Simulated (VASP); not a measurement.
# AcO (F-43m) in VASP: notebook

The runs below take AcO through single point, with r2SCAN.

Program: VASP 6.6.1. These are calculated values, not measurements. Logs are shortened: lines on timing, memory, paths and dates and some standing lists are left out, and cuts for length are marked.

### 1 The cell of the first run

Symmetry: F-43m, No. 216, cubic system. The conventional cell has a = 5.884 Å, b = 5.884 Å, c = 5.884 Å, α = 90.00°, β = 90.00°, γ = 90.00°. Within 3.4 Å of Ac (site symmetry -43m) lie 4 O at 2.55 Å. O (site symmetry -43m) has 4 Ac at 2.55 Å within 3.4 Å.

### 2 Single point, r2SCAN

POSCAR reads:

```
AcO
1.0
    0.0000000000      2.9417522507      2.9417522507
    2.9417522507      0.0000000000      2.9417522507
    2.9417522507      2.9417522507      0.0000000000
Ac O
1 1
Direct
    0.0000000000      0.0000000000      0.0000000000
    0.2500000000      0.2500000000      0.2500000000
```

INCAR.step1 reads:

```
PREC     = Accurate       # precision mode
ENCUT    = 520            # plane-wave cutoff, eV
ISMEAR   = 0              # smearing method
SIGMA    = 0.05           # smearing width, eV
LREAL    = False          # projectors in reciprocal space
LASPH    = True           # aspherical terms in the spheres
NELM     = 100            # most SCF steps
NBANDS   = 16             # bands
GGA      = PE             # functional
ALGO     = Normal         # electronic algorithm
EDIFF    = 1E-4           # SCF threshold, eV
LWAVE    = True           # write WAVECAR
LCHARG   = False          # write CHGCAR
```

INCAR.step2 reads:

```
PREC     = Accurate       # precision mode
ENCUT    = 520            # plane-wave cutoff, eV
EDIFF    = 1E-6           # SCF threshold, eV
ISMEAR   = 0              # smearing method
SIGMA    = 0.05           # smearing width, eV
LREAL    = False          # projectors in reciprocal space
LASPH    = True           # aspherical terms in the spheres
NELM     = 100            # most SCF steps
ALGO     = Normal         # electronic algorithm
ISIF     = 2              # what is computed and relaxed
LWAVE    = False          # write WAVECAR
LCHARG   = False          # write CHGCAR
METAGGA  = R2SCAN         # meta-GGA
LMIXTAU  = True         
NBANDS   = 16             # bands
ISTART   = 1
```

KPOINTS reads:

```
Automatic mesh
0
Gamma
  10 10 10
```

Potentials or basis: VASP PAW PBE potentials, release 64 (Ac, O).

Started as:

```console
> cat potpaw_PBE.64/Ac/POTCAR potpaw_PBE.64/O/POTCAR > POTCAR
> cp INCAR.step1 INCAR
> mpirun -np 1 vasp_std > vasp.out
> cp INCAR.step2 INCAR
> mpirun -np 1 vasp_std > vasp.out
```

OUTCAR:

```text
PREC = Accurate
   ENCUT = 520
   EDIFF = 1E-6
   ISMEAR = 0
   LREAL = False
   LASPH = True
   NELM = 100
   ISIF = 2
   METAGGA = R2SCAN
   ISTART = 1

 ion  position               nearest neighbor table
   1  0.000  0.000  0.000-   2 2.55   2 2.55   2 2.55   2 2.55
   2  0.250  0.250  0.250-   1 2.55   1 2.55   1 2.55   1 2.55

  LATTYP: Found a face centered cubic cell.
 ALAT       =     5.8835045014

  Lattice vectors:

 A1 = (   0.0000000000,   2.9417522507,   2.9417522507)
 A2 = (   2.9417522507,   0.0000000000,   2.9417522507)
 A3 = (   2.9417522507,   2.9417522507,   0.0000000000)

Analysis of symmetry for initial positions (statically):
=====================================================================
 Subroutine PRICEL returns:
 Original cell was already a primitive cell.

 Routine SETGRP: Setting up the symmetry group for a
 face centered cubic supercell.

 Subroutine GETGRP returns: Found 24 space group operations
 (whereof 24 operations were pure point group operations)
 out of a pool of 48 trial point group operations.

The static configuration has the point symmetry T_d .

Analysis of symmetry for dynamics (positions and initial velocities):
=====================================================================
 Subroutine PRICEL returns:
 Original cell was already a primitive cell.

 Routine SETGRP: Setting up the symmetry group for a
 face centered cubic supercell.

 Subroutine GETGRP returns: Found 24 space group operations
 (whereof 24 operations were pure point group operations)
 out of a pool of 48 trial point group operations.

The dynamic configuration has the point symmetry T_d .

 Subroutine INISYM returns: Found 24 space group operations
 (whereof 24 operations are pure point group operations),
 and found     1 'primitive' translations

----------------------------------------------------------------------------------------

                                     Primitive cell

  volume of cell :      50.9153

  direct lattice vectors                    reciprocal lattice vectors
     0.000000000  2.941752251  2.941752251    -0.169966726  0.169966726  0.169966726
     2.941752251  0.000000000  2.941752251     0.169966726 -0.169966726  0.169966726
     2.941752251  2.941752251  0.000000000     0.169966726  0.169966726 -0.169966726

  length of vectors
     4.160265930  4.160265930  4.160265930     0.294391006  0.294391006  0.294391006

  position of ions in fractional coordinates (direct lattice)
     0.000000000  0.000000000  0.000000000
     0.250000000  0.250000000  0.250000000

  ion indices of the primitive-cell ions
   primitive index   ion index
                 1           1
                 2           2

----------------------------------------------------------------------------------------

 KPOINTS: Automatic mesh

Automatic generation of k-mesh.
 Grid dimensions read from file:
 generate k-points for:   10   10   10

 Generating k-lattice:

  Cartesian coordinates                     Fractional coordinates (reciprocal lattice)
    -0.016996673  0.016996673  0.016996673     0.100000000  0.000000000  0.000000000
     0.016996673 -0.016996673  0.016996673     0.000000000  0.100000000  0.000000000
     0.016996673  0.016996673 -0.016996673     0.000000000  0.000000000  0.100000000

  Length of vectors
     0.029439101  0.029439101  0.029439101

  Shift w.r.t. Gamma in fractional coordinates (k-lattice)
     0.000000000  0.000000000  0.000000000

 Subroutine IBZKPT returns following result:
 ===========================================

 Found     47 irreducible k-points:

 Following reciprocal coordinates:
            Coordinates               Weight
  0.000000  0.000000  0.000000      1.000000
  0.100000  0.000000  0.000000      8.000000
  0.200000  0.000000  0.000000      8.000000
  0.300000  0.000000  0.000000      8.000000
  0.400000  0.000000  0.000000      8.000000
  0.500000  0.000000  0.000000      4.000000
[... 16 lines left out ...]
  0.300000  0.300000  0.000000      6.000000
  0.400000  0.300000  0.000000     24.000000
 [... further k-points ...]
   k-points           NKPTS =     47   k-points in BZ     NKDIM =     47   number of bands    NBANDS=     16
   number of dos      NEDOS =    301   number of ions     NIONS =      2
   total plane-waves  NPLWV =  32768
   dimension x,y,z NGX =    32 NGY =   32 NGZ =   32
   dimension x,y,z NGXF=    64 NGYF=   64 NGZF=   64
   ions per type =               1   1
   NGX,Y,Z   is equivalent  to a cutoff of  12.79, 12.79, 12.79 a.u.
   NGXF,Y,Z  is equivalent  to a cutoff of  25.57, 25.57, 25.57 a.u.
 SYSTEM =  unknown system
   PREC   = accura    normal or accurate (medium, high low for compatibility)
   ISTART =      1    job   : 0-new  1-cont  2-samecut
   ICHARG =      0    charge: 1-file 2-atom 10-const
   ISPIN  =      1    spin polarized calculation?
   LNONCOLLINEAR =      F non collinear calculations
   LSORBIT =      F    spin-orbit coupling
   LASPH  =      T    aspherical Exc in radial PAW
   ENCUT  =  520.0 eV  38.22 Ry    6.18 a.u.   7.74  7.74  7.74*2*pi/ulx,y,z
   NELM   =    100;   NELMIN=  2; NELMDL=  0     # of ELM steps
   EDIFF  = 0.1E-05   stopping-criterion for ELM
   LREAL  =      F    real-space projection
   EDIFFG = 0.1E-04   stopping-criterion for IOM
   NSW    =      0    number of steps for IOM
   IBRION =     -1    ionic relax: 0-MD 1-quasi-New 2-CG
   NFREE  =      0    steps in history (QN), initial steepest desc. (CG)
   ISIF   =      2    stress and relaxation
   ISYM   =      2    0-nonsym 1-usesym 2-fastsym
   POTIM  = 0.5000    time-step for ionic-motion
   TEBEG  =    0.0;   TEEND  =   0.0 temperature during run
   PSTRESS=    0.0 pullay stress
   NELECT =      17.0000    total number of electrons
   NUPDOWN=      -1.0000    fix difference up-down
   EMIN   =  10.00;   EMAX   =-10.00  energy-range for DOS
[... 5 lines left out ...]
     AMIX     =   0.40;   BMIX     =  1.00
     AMIX_MAG =   1.60;   BMIX_MAG =  1.00
  volume/ion in A,a.u.               =      25.46       171.80
  Fermi-wavevector in a.u.,A,eV,Ry     =   1.135730  2.146218 17.549914  1.289882
  Thomas-Fermi vector in A             =   2.272435
   LORBIT       =      0    0 simple, 1 ext, 2 COOP (PROOUT), +10 PAW based schemes
   METAGGA = R2SCAN    functional components
   LHFCALC =     F    Hartree Fock is set to
   AEXX    =    0.0000 exact exchange contribution
   IVDW    =     0    specifies the selected vdW correction
   LEPSILON=     F    determine dielectric tensor
   LRPA    =     F    only Hartree local field effects (RPA)
 non-spin polarized calculation
 Gauss-broadening in eV      SIGMA  =   0.05
  energy-cutoff  :      520.00
  volume of cell :       50.92
 maximum number of plane-waves:      1390
   NGX = 15   NGY = 15   NGZ = 15

 number of electron      16.9999997 magnetization

 Free energy of the ion-electron system (eV)
  ---------------------------------------------------
  ext. energy  EPLUGINS =         0.00000000
  ---------------------------------------------------
  free energy    TOTEN  =       -79.95086516 eV

  energy without entropy =      -79.94239610  energy(sigma->0) =      -79.94663063

 E-fermi :   6.7403     XC(G=0): -10.0231

 val. band max:        6.7324361934   @ k =   0.4000   0.3000   0.0000
 cond. band min:       6.7509576455   @ k =  -0.3000   0.4000   0.1000
 fundamental gap:      0.0185214521
 Fermi energy:         6.7403238620

 k-point     1 :       0.0000    0.0000    0.0000
  band No.  band energies     occupation
      1     -29.9984      2.00000
      2     -13.4804      2.00000
      3      -8.9987      2.00000
      4      -8.9987      2.00000
      5      -8.9987      2.00000
      6       1.1375      2.00000
[... 8 lines left out ...]
     15      12.4830      0.00000
     16      13.0208      0.00000

 k-point     2 :       0.1000    0.0000    0.0000
  band No.  band energies     occupation
      1     -29.9906      2.00000
      2     -13.5535      2.00000
      3      -9.0172      2.00000
      4      -9.0172      2.00000
      5      -8.9881      2.00000
      6       1.1234      2.00000
[... 8 lines left out ...]
     15      12.6445      0.00000
     16      12.9820      0.00000

 k-point     3 :       0.2000    0.0000    0.0000
  band No.  band energies     occupation
      1     -29.9700      2.00000
      2     -13.7367      2.00000
      3      -9.0648      2.00000
      4      -9.0648      2.00000
      5      -8.9719      2.00000
      6       1.2006      2.00000
[... 8 lines left out ...]
     15      12.7307      0.00000
     16      12.8304      0.00000

 k-point     4 :       0.3000    0.0000    0.0000
  band No.  band energies     occupation
      1     -29.9444      2.00000
      2     -13.9504      2.00000
      3      -9.1224      2.00000
      4      -9.1224      2.00000
      5      -8.9713      2.00000
      6       1.4548      2.00000
[... 8 lines left out ...]
     15      12.3300      0.00000
     16      12.5891      0.00000
[... 324 lines left out ...]
 k-point    22 :      -0.2000    0.2000    0.0000
  band No.  band energies     occupation
      1     -29.9355      2.00000
      2     -14.0091      2.00000
      3      -9.4598      2.00000
      4      -9.1173      2.00000
      5      -8.6768      2.00000
      6       1.2874      2.00000
[... 8 lines left out ...]
     15      12.1198      0.00000
     16      12.8649      0.00000

 k-point    23 :       0.3000    0.3000    0.0000
  band No.  band energies     occupation
      1     -29.9264      2.00000
      2     -14.0757      2.00000
      3      -9.3176      2.00000
      4      -9.3176      2.00000
      5      -8.6597      2.00000
      6       0.7786      2.00000
[... 8 lines left out ...]
     15      12.4814      0.00000
     16      12.4814      0.00000

 k-point    24 :       0.4000    0.3000    0.0000
  band No.  band energies     occupation
      1     -29.9098      2.00000
      2     -14.1930      2.00000
      3      -9.4461      2.00000
      4      -9.3697      2.00000
      5      -8.5611      2.00000
      6       0.8486      2.00000
[... 8 lines left out ...]
     15      12.2977      0.00000
     16      12.4159      0.00000

 [... further k-points ...]

------------------------ aborting loop because EDIFF is reached ----------------------------------------

  FORCE on cell =-STRESS in cart. coord.  units (eV):
  Direction    XX          YY          ZZ          XY          YZ          ZX
  --------------------------------------------------------------------------------------
  -------------------------------------------------------------------------------------
  Total       -0.0076751     -0.0076751     -0.0076751     -0.0000000     -0.0000000      0.0000000
  in kB       -0.2415164     -0.2415164     -0.2415164     -0.0000000     -0.0000000      0.0000000
  external PRESSURE =      -0.2415164 kB  Pullay stress =       0.0000000 kB

 VOLUME and BASIS-vectors are now :
 -----------------------------------------------------------------------------
  energy-cutoff  :      520.00
  volume of cell :       50.92
      direct lattice vectors                 reciprocal lattice vectors
     0.000000000  2.941752251  2.941752251    -0.169966726  0.169966726  0.169966726
     2.941752251  0.000000000  2.941752251     0.169966726 -0.169966726  0.169966726
     2.941752251  2.941752251  0.000000000     0.169966726  0.169966726 -0.169966726

 POSITION                                       TOTAL-FORCE (eV/Angst)
 -----------------------------------------------------------------------------------
      0.00000      0.00000      0.00000         0.000000      0.000000      0.000000
      1.47088      1.47088      1.47088        -0.000000     -0.000000     -0.000000
 -----------------------------------------------------------------------------------
    total drift:                               -0.000001     -0.000001     -0.000001

  FREE ENERGIE OF THE ION-ELECTRON SYSTEM (eV)
  ---------------------------------------------------
  free  energy   TOTEN  =       -79.9508651551 eV

  energy  without entropy=      -79.9423960967  energy(sigma->0) =      -79.94663063
```

Wall time 67 s (1 thread of Intel Xeon Platinum 8559C (Emerald Rapids), shared host); peak memory 0.21 GiB.

Results:

```yaml
Free_energy: -79.9509 eV
Pressure: 0.0 GPa
Band_gap_on_the_k_mesh: zero (an odd number of electrons rules out a gap without spin polarisation)
```

Caveat: the PAW data sets were made with another functional, which shifts forces and pressure a little; spin-orbit coupling is left out, which moves the levels of the heavy elements; an odd number of electrons without spin polarisation forces a metal; a magnetic or distorted state may lie lower.

### 3 Single point, r2SCAN (24.44 Å³/atom)

This run uses another cell than the first one, of 24.44 Å³/atom.

POSCAR reads:

```
AcO
1.0
    0.0000000000      2.9019939681      2.9019939681
    2.9019939681      0.0000000000      2.9019939681
    2.9019939681      2.9019939681      0.0000000000
Ac O
1 1
Direct
    0.0000000000      0.0000000000      0.0000000000
    0.2500000000      0.2500000000      0.2500000000
```

INCAR.step1 reads:

```
SYSTEM = AcO
ALGO = Normal
EDIFF = 1E-4
ENCUT = 520
GGA = PE
ISMEAR = 0
LASPH = .True.
LCHARG = .False.
LREAL = .False.
LWAVE = .True.
NBANDS = 16
NELM = 100
PREC = Accurate
SIGMA = 0.05
```

INCAR.step2 reads:

```
SYSTEM = AcO
ALGO = Normal
EDIFF = 1E-6
ENCUT = 520
ISIF = 2
ISMEAR = 0
ISTART = 1
LASPH = .True.
LCHARG = .True.
LELF = .True.
LMIXTAU = .True.
LREAL = .False.
LVHAR = .True.
LWAVE = .False.
METAGGA = R2SCAN
NBANDS = 16
NELM = 100
PREC = Accurate
SIGMA = 0.05
```

KPOINTS reads:

```
k-points
0
Gamma
  10 10 10
  0 0 0
```

Potentials or basis: VASP PAW PBE potentials, release 64 (Ac, O).

Started as:

```console
> cat potpaw_PBE.64/Ac/POTCAR potpaw_PBE.64/O/POTCAR > POTCAR
> cp INCAR.step1 INCAR
> mpirun -np 1 vasp_std > vasp.out
> cp INCAR.step2 INCAR
> mpirun -np 1 vasp_std > vasp.out
```

It took 63 s on 1 thread of Intel Xeon Platinum 8559C (Emerald Rapids), shared host; peak memory 0.22 GiB.

The run converged. Its results:

| Property | Result |
| --- | --- |
| Free energy | -79.9299 eV |
| Pressure | 3.3 GPa |
| Band gap on the k mesh | zero (an odd number of electrons rules out a gap without spin polarisation) |

Levels at points of the mesh, in eV from the Fermi level:
| k point | band 6 | band 7 | band 8 | band 9 | band 10 | band 11 | band 12 | band 13 |
| --- | --- | --- | --- | --- | --- | --- | --- | --- |
| (0.00, 0.00, 0.00) | -5.84 | -5.84 | -5.84 | -2.44 | 3.37 | 3.37 | 3.37 | 3.67 |
| (0.50, 0.00, 0.00) | -5.34 | -5.34 | -4.86 | -0.22 | 2.31 | 2.64 | 2.64 | 5.04 |
| (0.50, 0.50, 0.00) | -6.21 | -4.39 | -4.39 | -0.08 | 0.47 | 4.71 | 4.71 | 4.80 |

Caveat: the cell stands under pressure; the PAW data sets were made with another functional, which shifts forces and pressure a little; spin-orbit coupling is left out, which moves the levels of the heavy elements; an odd number of electrons without spin polarisation forces a metal; a magnetic or distorted state may lie lower.
